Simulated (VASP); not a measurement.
Runs of VASP 6.6.1 on FeNi. The structure is that of space group P4/mmm (No. 123), or close to it. The cells are those of the table. 

```tsv
cell	gap on the mesh (eV)	pressure (GPa)	moment (μB)
a = 2.542, b = 2.542, c = 3.469 Å, 2 atoms	none	-7.2	3.28
a = 2.493, b = 2.493, c = 3.512 Å, 2 atoms	none	-2.5	(c)
a = 2.542, b = 2.542, c = 3.429 Å, 2 atoms	none	-4.8	3.28
a = 2.478, b = 2.478, c = 3.498 Å, 2 atoms	none	(a)	3.17
a = 2.488, b = 2.488, c = 3.462 Å, 2 atoms	none	1.6	3.19
a = 2.474, b = 2.474, c = 3.498 Å, 2 atoms	none	(b)	3.17
```

Alike in all rows: task single point; level PBEsol; potentials or basis VASP PAW PBE potentials, release 64 (Fe, Ni); spin collinear, ferromagnetic start; k mesh 16 × 16 × 12; cutoff (eV) 520; smearing gaussian 0.1 eV.

Problem. Fill in the values left out.

Solution. (a) 0.9; (b) 1.3; (c) 3.21.

Caveats: the PAW data sets were made with another functional, which shifts forces and pressure a little; the stress differs along the axes, from -9 to -3 GPa (at least some runs); the stress differs along the axes, from -7 to 0 GPa (at least some runs).

A gap of «none» marks levels without a gap at the run's occupations.

Cost: 6 timed runs behind this (PBEsol single point; inputs of 2 atoms) took 2.7 to 5 min of wall time each (median 3.7 min), on one MPI rank of Intel Xeon Platinum 8375C (Ice Lake) or Intel Xeon Platinum 8488C (Sapphire Rapids). Launch command: `mpirun -np 1 vasp_std > vasp.out`. The hosts were shared with other jobs.
